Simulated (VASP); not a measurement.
# TaS2 in VASP: single point with PBEsol

Aim: the single point of TaS2 with PBEsol.

Program: VASP 6.6.1. These are calculated values, not measurements. Logs are shortened: lines on timing, memory, paths and dates and some standing lists are left out, and cuts for length are marked.

## Step 1: The cell of the first run

The cell holds a slab with vacuum, 3 atoms: a = 3.268 Å, b = 3.268 Å, c = 24.680 Å, α = 90.00°, β = 90.00°, γ = 120.00°.

## Step 2: Single point, PBEsol

Contents of INCAR:

```
SYSTEM = TaS2
PREC = Accurate ; ENCUT = 400
EDIFF = 1E-6 ; ISMEAR = 0
SIGMA = 0.04 ; LREAL = .False.
LASPH = .True. ; NELM = 120
ALGO = Normal ; ISIF = 2
LWAVE = .False. ; LCHARG = .True.
LDIPOL = .True. ; IDIPOL = 3
DIPOL = 0.5 0.5 0.625 ; GGA = PS
LELF = .True. ; LVHAR = .True.
LVACPOTAV = .True. ; NBANDS = 18
GGA_COMPAT = .False. ; NELMDL = -8
```

Contents of KPOINTS:

```
regular mesh
0
Gamma
  12 12 1
  0 0 0
```

Contents of POSCAR:

```
TaS2
1.0
    3.2677705840      0.0000000000      0.0000000000
   -1.6338852920      2.8299723394      0.0000000000
    0.0000000000      0.0000000000     24.6800000000
S Ta
2 1
Direct
    0.0000000000      0.0000000000      0.5616886658
    0.0000000000      0.0000000000      0.6885636197
    0.3333333333      0.6666666667      0.6249040681
```

Potentials or basis: VASP PAW PBE potentials, release 64 (S, Ta_pv).

The run is started by

```bash
> cat potpaw_PBE.64/S/POTCAR potpaw_PBE.64/Ta_pv/POTCAR > POTCAR
> mpirun -np 1 vasp_std > vasp.out
```

OUTCAR:

```text
SYSTEM = TaS2
   PREC = Accurate
   ENCUT = 400
   EDIFF = 1E-6
   ISMEAR = 0
   LREAL = .False.
   LASPH = .True.
   NELM = 120
   ISIF = 2
   GGA = PS
   NELMDL = -8

 ion  position               nearest neighbor table
   1  0.000  0.000  0.562-   3 2.45   3 2.45   3 2.45
   2  0.000  0.000  0.689-   3 2.46   3 2.46   3 2.46
   3  0.333  0.667  0.625-   1 2.45   1 2.45   1 2.45   2 2.46   2 2.46   2 2.46

  LATTYP: Found a hexagonal cell.
 ALAT       =     3.2677705840
 C/A-ratio  =     7.5525497784

  Lattice vectors:

 A1 = (   3.2677705840,   0.0000000000,   0.0000000000)
 A2 = (  -1.6338852920,   2.8299723394,   0.0000000000)
 A3 = (   0.0000000000,   0.0000000000,  24.6800000000)

Analysis of symmetry for initial positions (statically):
=====================================================================
 Subroutine PRICEL returns:
 Original cell was already a primitive cell.

 Routine SETGRP: Setting up the symmetry group for a
 hexagonal supercell.

 Subroutine GETGRP returns: Found  6 space group operations
 (whereof  6 operations were pure point group operations)
 out of a pool of 24 trial point group operations.

The static configuration has the point symmetry C_3v.

Analysis of symmetry for dynamics (positions and initial velocities):
=====================================================================
 Subroutine PRICEL returns:
 Original cell was already a primitive cell.

 Routine SETGRP: Setting up the symmetry group for a
 hexagonal supercell.

 Subroutine GETGRP returns: Found  6 space group operations
 (whereof  6 operations were pure point group operations)
 out of a pool of 24 trial point group operations.

The dynamic configuration has the point symmetry C_3v.

 Subroutine INISYM returns: Found  6 space group operations
 (whereof  6 operations are pure point group operations),
 and found     1 'primitive' translations

----------------------------------------------------------------------------------------

                                     Primitive cell

  volume of cell :     228.2332

  direct lattice vectors                    reciprocal lattice vectors
     3.267770584  0.000000000  0.000000000     0.306019035  0.176680172  0.000000000
    -1.633885292  2.829972339  0.000000000     0.000000000  0.353360344  0.000000000
     0.000000000  0.000000000 24.680000000     0.000000000  0.000000000  0.040518639

  length of vectors
     3.267770584  3.267770584 24.680000000     0.353360344  0.353360344  0.040518639

  position of ions in fractional coordinates (direct lattice)
     0.000000000  0.000000000  0.561688666
     0.000000000  0.000000000  0.688563620
     0.333333333  0.666666667  0.624904068

  ion indices of the primitive-cell ions
   primitive index   ion index
                 1           1
                 2           2
                 3           3

----------------------------------------------------------------------------------------

 KPOINTS: regular mesh

Automatic generation of k-mesh.
 Grid dimensions read from file:
 generate k-points for:   12   12    1

 Generating k-lattice:

  Cartesian coordinates                     Fractional coordinates (reciprocal lattice)
     0.025501586  0.014723348  0.000000000     0.083333333  0.000000000  0.000000000
     0.000000000  0.029446695  0.000000000     0.000000000  0.083333333  0.000000000
     0.000000000  0.000000000  0.040518639     0.000000000  0.000000000  1.000000000

  Length of vectors
     0.029446695  0.029446695  0.040518639

  Shift w.r.t. Gamma in fractional coordinates (k-lattice)
     0.000000000  0.000000000  0.000000000

 Subroutine IBZKPT returns following result:
 ===========================================

 Found     19 irreducible k-points:

 Following reciprocal coordinates:
            Coordinates               Weight
  0.000000  0.000000  0.000000      1.000000
  0.083333  0.000000  0.000000      6.000000
  0.166667  0.000000  0.000000      6.000000
  0.250000  0.000000  0.000000      6.000000
  0.333333  0.000000  0.000000      6.000000
  0.416667  0.000000  0.000000      6.000000
[... 11 lines left out ...]
  0.333333  0.250000  0.000000     12.000000
  0.333333  0.333333  0.000000      2.000000
   k-points           NKPTS =     19   k-points in BZ     NKDIM =     19   number of bands    NBANDS=     18
   number of dos      NEDOS =    301   number of ions     NIONS =      3
   total plane-waves  NPLWV =  93312
   dimension x,y,z NGX =    24 NGY =   24 NGZ =  162
   dimension x,y,z NGXF=    48 NGYF=   48 NGZF=  324
   ions per type =               2   1
   NGX,Y,Z   is equivalent  to a cutoff of  12.21, 12.21, 10.91 a.u.
   NGXF,Y,Z  is equivalent  to a cutoff of  24.42, 24.42, 21.82 a.u.
 SYSTEM =  TaS2
   PREC   = accura    normal or accurate (medium, high low for compatibility)
   ISTART =      0    job   : 0-new  1-cont  2-samecut
   ICHARG =      2    charge: 1-file 2-atom 10-const
   ISPIN  =      1    spin polarized calculation?
   LNONCOLLINEAR =      F non collinear calculations
   LSORBIT =      F    spin-orbit coupling
   LASPH  =      T    aspherical Exc in radial PAW
   ENCUT  =  400.0 eV  29.40 Ry    5.42 a.u.   5.33  5.33 40.25*2*pi/ulx,y,z
   NELM   =    120;   NELMIN=  2; NELMDL= -8     # of ELM steps
   EDIFF  = 0.1E-05   stopping-criterion for ELM
   LREAL  =      F    real-space projection
   EDIFFG = 0.1E-04   stopping-criterion for IOM
   NSW    =      0    number of steps for IOM
   IBRION =     -1    ionic relax: 0-MD 1-quasi-New 2-CG
   NFREE  =      0    steps in history (QN), initial steepest desc. (CG)
   ISIF   =      2    stress and relaxation
   ISYM   =      2    0-nonsym 1-usesym 2-fastsym
   POTIM  = 0.5000    time-step for ionic-motion
   TEBEG  =    0.0;   TEEND  =   0.0 temperature during run
   PSTRESS=    0.0 pullay stress
   NELECT =      23.0000    total number of electrons
   NUPDOWN=      -1.0000    fix difference up-down
   EMIN   =  10.00;   EMAX   =-10.00  energy-range for DOS
   EFERMI =   0.00;   METHOD = LEGACY
   ISMEAR =     0;   SIGMA  =   0.04  broadening in eV -4-tet -1-fermi 0-gaus
   EFERMI_NEDOS =   21; number of points for ismear=-14 and -15
   IALGO  =     38    algorithm
   IMIX   =      4    mixing-type and parameters
     AMIX     =   0.40;   BMIX     =  1.00
     AMIX_MAG =   1.60;   BMIX_MAG =  1.00
  volume/ion in A,a.u.               =      76.08       513.40
  Fermi-wavevector in a.u.,A,eV,Ry     =   0.761830  1.439649  7.896607  0.580384
  Thomas-Fermi vector in A             =   1.861156
   LORBIT       =      0    0 simple, 1 ext, 2 COOP (PROOUT), +10 PAW based schemes
   GGA     = PS    functional components
   LHFCALC =     F    Hartree Fock is set to
   AEXX    =    0.0000 exact exchange contribution
   IVDW    =     0    specifies the selected vdW correction
   LEPSILON=     F    determine dielectric tensor
   LRPA    =     F    only Hartree local field effects (RPA)
 non-spin polarized calculation
 Gauss-broadening in eV      SIGMA  =   0.04
  energy-cutoff  :      400.00
  volume of cell :      228.23
 maximum number of plane-waves:      4197
 NGX is ok and might be reduce to    24
   NGX = 11   NGY = 11   NGZ = 81

 dipolmoment           0.000000      0.000000     -0.000001 electrons x Angstroem

 number of electron      23.0000000 magnetization

 dipolmoment           0.000000      0.000000      0.001336 electrons x Angstroem

 Free energy of the ion-electron system (eV)
  ---------------------------------------------------
  ext. energy  EPLUGINS =         0.00000000
  ---------------------------------------------------
  free energy    TOTEN  =       -24.58712881 eV

  energy without entropy =      -24.58580897  energy(sigma->0) =      -24.58646889

 E-fermi :  -3.2892     XC(G=0):  -3.0413

 val. band max:       -3.2950842562   @ k =   0.2500   0.0000   0.0000
 cond. band min:      -3.1927660944   @ k =   0.3333   0.1667   0.0000
 fundamental gap:      0.1023181619
 Fermi energy:        -3.2892181354

 k-point     1 :       0.0000    0.0000    0.0000
  band No.  band energies     occupation
      1     -37.5976      2.00000
      2     -37.4369      2.00000
      3     -37.4369      2.00000
      4     -17.4253      2.00000
      5     -15.7930      2.00000
      6      -9.0267      2.00000
[... 10 lines left out ...]
     17       1.6653      0.00000
     18       2.4257      0.00000

 k-point     2 :       0.0833    0.0000    0.0000
  band No.  band energies     occupation
      1     -37.5927      2.00000
      2     -37.4627      2.00000
      3     -37.4427      2.00000
      4     -17.3176      2.00000
      5     -15.7601      2.00000
      6      -8.8974      2.00000
[... 10 lines left out ...]
     17       2.1139      0.00000
     18       2.5603      0.00000

 k-point     3 :       0.1667    0.0000    0.0000
  band No.  band energies     occupation
      1     -37.5793      2.00000
      2     -37.5325      2.00000
      3     -37.4587      2.00000
      4     -17.0127      2.00000
      5     -15.6672      2.00000
      6      -8.5473      2.00000
[... 10 lines left out ...]
     17       2.7866      0.00000
     18       2.9424      0.00000

 k-point     4 :       0.2500    0.0000    0.0000
  band No.  band energies     occupation
      1     -37.6263      2.00000
      2     -37.5610      2.00000
      3     -37.4803      2.00000
      4     -16.5652      2.00000
      5     -15.5317      2.00000
      6      -8.1863      2.00000
[... 10 lines left out ...]
     17       3.3472      0.00000
     18       3.5304      0.00000

 k-point     5 :       0.3333    0.0000    0.0000
  band No.  band energies     occupation
      1     -37.7184      2.00000
      2     -37.5426      2.00000
      3     -37.5019      2.00000
      4     -16.0683      2.00000
      5     -15.3843      2.00000
      6      -8.4883      2.00000
[... 10 lines left out ...]
     17       3.6129      0.00000
     18       4.1968      0.00000

 k-point     6 :       0.4167    0.0000    0.0000
  band No.  band energies     occupation
      1     -37.7849      2.00000
      2     -37.5291      2.00000
      3     -37.5177      2.00000
      4     -15.6592      2.00000
      5     -15.2669      2.00000
      6      -8.9692      2.00000
[... 10 lines left out ...]
     17       2.8590      0.00000
     18       4.6045      0.00000

 k-point     7 :       0.5000    0.0000    0.0000
  band No.  band energies     occupation
      1     -37.8090      2.00000
      2     -37.5241      2.00000
      3     -37.5234      2.00000
      4     -15.4965      2.00000
      5     -15.2214      2.00000
      6      -9.1608      2.00000
[... 10 lines left out ...]
     17       2.2565      0.00000
     18       4.7298      0.00000

 k-point     8 :       0.0833    0.0833    0.0000
  band No.  band energies     occupation
      1     -37.5836      2.00000
      2     -37.5091      2.00000
      3     -37.4549      2.00000
      4     -17.1112      2.00000
      5     -15.6972      2.00000
      6      -8.6545      2.00000
[... 10 lines left out ...]
     17       2.6417      0.00000
     18       2.8188      0.00000
[... 124 lines left out ...]
     17       4.2338      0.00000
     18       4.6210      0.00000

 k-point    15 :       0.3333    0.1667    0.0000
  band No.  band energies     occupation
      1     -37.7628      2.00000
      2     -37.5717      2.00000
      3     -37.5242      2.00000
      4     -15.5122      2.00000
      5     -15.2046      2.00000
      6      -8.6457      2.00000
[... 10 lines left out ...]
     17       3.4413      0.00000
     18       5.1305      0.00000

 k-point    16 :       0.4167    0.1667    0.0000
  band No.  band energies     occupation
      1     -37.7788      2.00000
      2     -37.5818      2.00000
      3     -37.5199      2.00000
      4     -15.3697      2.00000
      5     -15.1603      2.00000
      6      -8.7650      2.00000
[... 10 lines left out ...]
     17       2.9000      0.00000
     18       5.5978      0.00000

 k-point    17 :       0.2500    0.2500    0.0000
  band No.  band energies     occupation
      1     -37.7409      2.00000
      2     -37.5943      2.00000
      3     -37.5242      2.00000
      4     -15.5174      2.00000
      5     -15.1989      2.00000
      6      -8.4011      2.00000
[... 10 lines left out ...]
     17       4.0272      0.00000
     18       4.9923      0.00000

 k-point    18 :       0.3333    0.2500    0.0000
  band No.  band energies     occupation
      1     -37.7455      2.00000
      2     -37.6314      2.00000
      3     -37.5174      2.00000
      4     -15.2965      2.00000
      5     -15.1229      2.00000
      6      -8.3606      2.00000
[... 10 lines left out ...]
     17       3.5789      0.00000
     18       4.8297      0.00000

 k-point    19 :       0.3333    0.3333    0.0000
  band No.  band energies     occupation
      1     -37.7177      2.00000
      2     -37.6747      2.00000
      3     -37.5149      2.00000
      4     -15.2167      2.00000
      5     -15.0899      2.00000
      6      -8.3923      2.00000
[... 10 lines left out ...]
     17       3.8865      0.00000
     18       4.2017      0.00000

------------------------ aborting loop because EDIFF is reached ----------------------------------------

  FORCE on cell =-STRESS in cart. coord.  units (eV):
  Direction    XX          YY          ZZ          XY          YZ          ZX
  --------------------------------------------------------------------------------------
  -------------------------------------------------------------------------------------
  Total        0.9306540      0.9306540      0.1232855      0.0000000      0.0000000      0.0000000
  in kB        6.5331092      6.5331092      0.8654534      0.0000000      0.0000000      0.0000000
  external PRESSURE =       4.6438906 kB  Pullay stress =       0.0000000 kB

 VOLUME and BASIS-vectors are now :
 -----------------------------------------------------------------------------
  energy-cutoff  :      400.00
  volume of cell :      228.23
      direct lattice vectors                 reciprocal lattice vectors
     3.267770584  0.000000000  0.000000000     0.306019035  0.176680172  0.000000000
    -1.633885292  2.829972339  0.000000000     0.000000000  0.353360344  0.000000000
     0.000000000  0.000000000 24.680000000     0.000000000  0.000000000  0.040518639

 POSITION                                       TOTAL-FORCE (eV/Angst)
 -----------------------------------------------------------------------------------
      0.00000      0.00000     13.86248        -0.000000      0.000000     -0.115000
      0.00000      0.00000     16.99375         0.000000     -0.000000     -0.020195
     -0.00000      1.88665     15.42263         0.000000      0.000000      0.135195
 -----------------------------------------------------------------------------------
    total drift:                               -0.000000     -0.000000     -0.000279

  FREE ENERGIE OF THE ION-ELECTRON SYSTEM (eV)
  ---------------------------------------------------
  free  energy   TOTEN  =       -24.5871288096 eV

  energy  without entropy=      -24.5858089726  energy(sigma->0) =      -24.58646889

 vacuum level on the upper side and lower side of the slab         2.669         2.643
```

It took 61 s on 1 thread of Intel Xeon 6975P-C (Granite Rapids), shared host; peak memory 0.28 GiB.

What came out:

| Quantity | Value |
| --- | --- |
| Free energy | -24.5871 eV |
| Largest force | 0.135 eV/Å |
| Band gap on the k mesh | zero (an odd number of electrons rules out a gap without spin polarisation) |

Forces in eV/Å, atoms in the order of the input:
```
S    0.000  0.000 -0.115
S    0.000  0.000 -0.020
Ta   0.000  0.000  0.135
```

Caveat: the PAW data sets were made with another functional, which shifts forces and pressure a little; spin-orbit coupling is left out, which moves the levels of the heavy elements.

The gap in the log of VASP goes by the Fermi energy; the results here count the filled bands.